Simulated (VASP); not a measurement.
# PrB2 (P1) in VASP: single point with PBE

Aim: the single point of PrB2 with PBE.

Program: VASP 6.6.1. These are calculated values, not measurements. Logs are shortened: lines on timing, memory, paths and dates and some standing lists are left out, and cuts for length are marked.

### Step 1. The cell of the first run

The typed cell holds 3 atoms: a = 3.283 Å, b = 3.321 Å, c = 3.954 Å, α = 90.67°, β = 91.11°, γ = 60.67°.

### Step 2. Single point, PBE

The input, INCAR:

```
PREC = Accurate
ENCUT = 520
EDIFF = 1E-7
ISMEAR = 1
SIGMA = 0.1699
LREAL = F
LASPH = T
NELM = 100
ALGO = Normal
ISIF = 2
LWAVE = F
LCHARG = F
GGA = PE
NBANDS = 16
```

The input, KPOINTS:

```
Automatic mesh
0
Gamma
  6 6 5
  0 0.5 0
```

The input, POSCAR:

```
PrB2
1.0
    1.6490510000      2.8389420000     -0.0316180000
   -1.6867160000      2.8606870000     -0.0194410000
   -0.0147860000     -0.0357930000      3.9542470000
Pr B
1 2
Direct
    0.9902540000      0.9815790000      0.0361630000
    0.3449250000      0.3217790000      0.4450640000
    0.6558790000      0.6817790000      0.4312810000
```

Potentials or basis: VASP PAW PBE potentials, release 64 (Pr, B).

Command:

```console
$ cat potpaw_PBE.64/Pr/POTCAR potpaw_PBE.64/B/POTCAR > POTCAR
$ mpirun -np 1 vasp_std > vasp.out
```

OUTCAR:

```text
PREC = Accurate
   ENCUT = 520
   EDIFF = 1E-7
   ISMEAR = 1
   LREAL = F
   LASPH = T
   NELM = 100
   ISIF = 2
   GGA = PE

 ion  position               nearest neighbor table
   1  0.990  0.982  0.036-   3 2.41   3 2.45   2 2.47   2 2.51   2 2.53   3 2.56
   2  0.345  0.322  0.445-   3 1.85   3 1.92   3 1.97   1 2.47   1 2.51   1 2.53
   3  0.656  0.682  0.431-   2 1.85   2 1.92   2 1.97   1 2.41   1 2.45   1 2.56

  LATTYP: Found a triclinic cell.
 ALAT       =     3.2832850284
 B/A-ratio  =     1.0160129476
 C/A-ratio  =     1.2044146643
 COS(alpha) =     0.0073301432
 COS(beta)  =     0.0193338990
 COS(gamma) =     0.4966411899

  Lattice vectors:

 A1 = (   1.6490510000,   2.8389420000,  -0.0316180000)
 A2 = (   3.3357670000,  -0.0217450000,  -0.0121770000)
 A3 = (   0.0147860000,   0.0357930000,  -3.9542470000)

Analysis of symmetry for initial positions (statically):
=====================================================================
 Subroutine PRICEL returns:
 Original cell was already a primitive cell.

 Routine SETGRP: Setting up the symmetry group for a
 triclinic supercell.

 Subroutine GETGRP returns: Found  1 space group operations
 (whereof  1 operations were pure point group operations)
 out of a pool of  2 trial point group operations.

The static configuration has the point symmetry C_1 .

Analysis of symmetry for dynamics (positions and initial velocities):
=====================================================================
 Subroutine PRICEL returns:
 Original cell was already a primitive cell.

 Routine SETGRP: Setting up the symmetry group for a
 triclinic supercell.

 Subroutine GETGRP returns: Found  1 space group operations
 (whereof  1 operations were pure point group operations)
 out of a pool of  2 trial point group operations.

The dynamic configuration has the point symmetry C_1 .

 Subroutine INISYM returns: Found  1 space group operations
 (whereof  1 operations are pure point group operations),
 and found     1 'primitive' translations

----------------------------------------------------------------------------------------

                                     Primitive cell

  volume of cell :      37.5851

  direct lattice vectors                    reciprocal lattice vectors
     1.649051000  2.838942000 -0.031618000     0.300947939  0.177463249  0.002731685
    -1.686716000  2.860687000 -0.019441000    -0.298648600  0.173480512  0.000453581
    -0.014786000 -0.035793000  3.954247000     0.000938066  0.002271904  0.252916722

  length of vectors
     3.283285028  3.320981621  3.954436635     0.349385645  0.345379038  0.252928665

  position of ions in fractional coordinates (direct lattice)
     0.990254000  0.981579000  0.036163000
     0.344925000  0.321779000  0.445064000
     0.655879000  0.681779000  0.431281000

  ion indices of the primitive-cell ions
   primitive index   ion index
                 1           1
                 2           2
                 3           3

----------------------------------------------------------------------------------------

 KPOINTS: Automatic mesh

Automatic generation of k-mesh.
 Grid dimensions read from file:
 generate k-points for:    6    6    5

 Generating k-lattice:

  Cartesian coordinates                     Fractional coordinates (reciprocal lattice)
     0.050157990  0.029577208  0.000455281     0.166666667 -0.000000000  0.000000000
    -0.049774767  0.028913419  0.000075597     0.000000000  0.166666667 -0.000000000
     0.000187613  0.000454381  0.050583344     0.000000000  0.000000000  0.200000000

  Length of vectors
     0.058230941  0.057563173  0.050585733

  Shift w.r.t. Gamma in fractional coordinates (k-lattice)
     0.000000000  0.500000000  0.000000000

 Subroutine IBZKPT returns following result:
 ===========================================

 Found     90 irreducible k-points:

 Following reciprocal coordinates:
            Coordinates               Weight
 -0.000000  0.083333 -0.000000      2.000000
  0.166667  0.083333 -0.000000      2.000000
  0.333333  0.083333 -0.000000      2.000000
  0.500000  0.083333 -0.000000      2.000000
 -0.333333  0.083333 -0.000000      2.000000
 -0.166667  0.083333 -0.000000      2.000000
[... 16 lines left out ...]
 -0.333333  0.083333  0.200000      2.000000
 -0.166667  0.083333  0.200000      2.000000
 [... further k-points ...]
   k-points           NKPTS =     90   k-points in BZ     NKDIM =     90   number of bands    NBANDS=     16
   number of dos      NEDOS =    301   number of ions     NIONS =      3
   total plane-waves  NPLWV =  20160
   dimension x,y,z NGX =    24 NGY =   28 NGZ =   30
   dimension x,y,z NGXF=    48 NGYF=   56 NGZF=   60
   ions per type =               1   2
   NGX,Y,Z   is equivalent  to a cutoff of  12.15, 14.02, 12.61 a.u.
   NGXF,Y,Z  is equivalent  to a cutoff of  24.30, 28.03, 25.22 a.u.
 SYSTEM =  unknown system
   PREC   = accura    normal or accurate (medium, high low for compatibility)
   ISTART =      0    job   : 0-new  1-cont  2-samecut
   ICHARG =      2    charge: 1-file 2-atom 10-const
   ISPIN  =      1    spin polarized calculation?
   LNONCOLLINEAR =      F non collinear calculations
   LSORBIT =      F    spin-orbit coupling
   LASPH  =      T    aspherical Exc in radial PAW
   ENCUT  =  520.0 eV  38.22 Ry    6.18 a.u.   6.10  6.17  7.35*2*pi/ulx,y,z
   NELM   =    100;   NELMIN=  2; NELMDL= -5     # of ELM steps
   EDIFF  = 0.1E-06   stopping-criterion for ELM
   LREAL  =      F    real-space projection
   EDIFFG = 0.1E-05   stopping-criterion for IOM
   NSW    =      0    number of steps for IOM
   IBRION =     -1    ionic relax: 0-MD 1-quasi-New 2-CG
   NFREE  =      0    steps in history (QN), initial steepest desc. (CG)
   ISIF   =      2    stress and relaxation
   ISYM   =      2    0-nonsym 1-usesym 2-fastsym
   POTIM  = 0.5000    time-step for ionic-motion
   TEBEG  =    0.0;   TEEND  =   0.0 temperature during run
   PSTRESS=    0.0 pullay stress
   NELECT =      19.0000    total number of electrons
   NUPDOWN=      -1.0000    fix difference up-down
   EMIN   =  10.00;   EMAX   =-10.00  energy-range for DOS
   EFERMI =   0.00;   METHOD = LEGACY
   ISMEAR =     1;   SIGMA  =   0.17  broadening in eV -4-tet -1-fermi 0-gaus
   EFERMI_NEDOS =   21; number of points for ismear=-14 and -15
   IALGO  =     38    algorithm
   IMIX   =      4    mixing-type and parameters
     AMIX     =   0.40;   BMIX     =  1.00
     AMIX_MAG =   1.60;   BMIX_MAG =  1.00
  volume/ion in A,a.u.               =      12.53        84.55
  Fermi-wavevector in a.u.,A,eV,Ry     =   1.304129  2.464447 23.140156  1.700753
  Thomas-Fermi vector in A             =   2.435086
   LORBIT       =      0    0 simple, 1 ext, 2 COOP (PROOUT), +10 PAW based schemes
   GGA     = PE    functional components
   LHFCALC =     F    Hartree Fock is set to
   AEXX    =    0.0000 exact exchange contribution
   IVDW    =     0    specifies the selected vdW correction
   LEPSILON=     F    determine dielectric tensor
   LRPA    =     F    only Hartree local field effects (RPA)
 non-spin polarized calculation
 Methfessel and Paxton  Order N= 1 SIGMA  =   0.17
  energy-cutoff  :      520.00
  volume of cell :       37.59
 maximum number of plane-waves:      1024
   NGX = 13   NGY = 13   NGZ = 15

 number of electron      19.0000000 magnetization

 Free energy of the ion-electron system (eV)
  ---------------------------------------------------
  ext. energy  EPLUGINS =         0.00000000
  ---------------------------------------------------
  free energy    TOTEN  =       -19.27979765 eV

  energy without entropy =      -19.29402128  energy(sigma->0) =      -19.28453886

 E-fermi :   8.0293     XC(G=0): -11.9147

 val. band max:        8.0278222853   @ k =   0.0000  -0.2500   0.2000
 cond. band min:       8.0319452434   @ k =  -0.1667  -0.2500   0.2000
 fundamental gap:      0.0041229582
 Fermi energy:         8.0292784585

 k-point     1 :      -0.0000    0.0833   -0.0000
  band No.  band energies     occupation
      1     -27.4342      2.00000
      2      -9.7391      2.00000
      3      -8.5580      2.00000
      4      -8.3752      2.00000
      5      -2.0834      2.00000
      6       5.3531      2.00000
[... 8 lines left out ...]
     15       8.8252     -0.00000
     16       9.8445     -0.00000

 k-point     2 :       0.1667    0.0833   -0.0000
  band No.  band energies     occupation
      1     -27.3872      2.00000
      2      -9.6853      2.00000
      3      -8.9110      2.00000
      4      -8.4765      2.00000
      5      -1.7745      2.00000
      6       5.2768      2.00000
[... 8 lines left out ...]
     15       8.8400     -0.00000
     16       9.5373     -0.00000

 k-point     3 :       0.3333    0.0833   -0.0000
  band No.  band energies     occupation
      1     -27.2189      2.00000
      2     -10.1372      2.00000
      3      -9.3510      2.00000
      4      -8.7918      2.00000
      5      -0.6183      2.00000
      6       3.5039      2.00000
[... 8 lines left out ...]
     15       8.7215     -0.00000
     16       9.0485     -0.00000

 k-point     4 :       0.5000    0.0833   -0.0000
  band No.  band energies     occupation
      1     -27.0938      2.00000
      2     -10.8033      2.00000
      3      -9.1838      2.00000
      4      -9.0278      2.00000
      5       0.9076      2.00000
      6       1.7253      2.00000
[... 8 lines left out ...]
     15       8.5312     -0.00024
     16       8.9928     -0.00000
[... 324 lines left out ...]
 k-point    22 :       0.5000    0.0833    0.2000
  band No.  band energies     occupation
      1     -27.0844      2.00000
      2     -10.7546      2.00000
      3      -9.3703      2.00000
      4      -9.0072      2.00000
      5       0.4255      2.00000
      6       1.9004      2.00000
[... 8 lines left out ...]
     15       8.5853     -0.00004
     16       8.7858     -0.00000

 k-point    23 :      -0.3333    0.0833    0.2000
  band No.  band energies     occupation
      1     -27.1355      2.00000
      2     -10.4773      2.00000
      3      -9.4491      2.00000
      4      -8.9459      2.00000
      5       0.0271      2.00000
      6       2.4553      2.00000
[... 8 lines left out ...]
     15       8.6160     -0.00001
     16       8.8496     -0.00000

 k-point    24 :      -0.1667    0.0833    0.2000
  band No.  band energies     occupation
      1     -27.3065      2.00000
      2      -9.8589      2.00000
      3      -9.3467      2.00000
      4      -8.6249      2.00000
      5      -0.8434      2.00000
      6       4.2309      2.00000
[... 8 lines left out ...]
     15       8.7724     -0.00000
     16       9.4312     -0.00000

 [... further k-points ...]
[... 5 lines left out ...]
  --------------------------------------------------------------------------------------
  -------------------------------------------------------------------------------------
  Total       -1.1443530     -0.1341606      3.4827089      1.0725553     -0.4431513      0.4599646
  in kB      -48.7814320     -5.7189909    148.4607694     45.7208423    -18.8906357     19.6073536
  external PRESSURE =      31.3201155 kB  Pullay stress =       0.0000000 kB

 VOLUME and BASIS-vectors are now :
 -----------------------------------------------------------------------------
  energy-cutoff  :      520.00
  volume of cell :       37.59
      direct lattice vectors                 reciprocal lattice vectors
     1.649051000  2.838942000 -0.031618000     0.300947939  0.177463249  0.002731685
    -1.686716000  2.860687000 -0.019441000    -0.298648600  0.173480512  0.000453581
    -0.014786000 -0.035793000  3.954247000     0.000938066  0.002271904  0.252916722

 POSITION                                       TOTAL-FORCE (eV/Angst)
 -----------------------------------------------------------------------------------
     -0.02320      5.61797      0.09260        -0.266499      0.652663     -3.378834
      0.01947      1.88380      1.74273        -0.561646     -0.092441      1.345381
     -0.07477      3.79692      1.67140         0.828145     -0.560222      2.033453
 -----------------------------------------------------------------------------------
    total drift:                               -0.000025     -0.000031     -0.000110

  FREE ENERGIE OF THE ION-ELECTRON SYSTEM (eV)
  ---------------------------------------------------
  free  energy   TOTEN  =       -19.2797976467 eV

  energy  without entropy=      -19.2940212768  energy(sigma->0) =      -19.28453886
```

It took 74 s on 1 thread of Intel Xeon Platinum 8488C (Sapphire Rapids), shared host; peak memory 0.21 GiB.

What came out:

```yaml
Free_energy: -19.2798 eV
Pressure: 3.1 GPa
Largest_force: 3.452 eV/Å
Band_gap_on_the_k_mesh: zero (an odd number of electrons rules out a gap without spin polarisation)
```

Forces in eV/Å, atoms in the order of the input:
```
Pr  -0.266  0.653 -3.379
B   -0.562 -0.092  1.345
B    0.828 -0.560  2.033
```

Caveat: the k points lie up to 0.37 Å⁻¹ apart, too coarse for converged energies and pressures of a metal; spin-orbit coupling is left out, which moves the levels of the heavy elements; an odd number of electrons without spin polarisation forces a metal; a magnetic or distorted state may lie lower; semilocal functionals describe open f shells poorly, which spoils levels, moments and volumes.
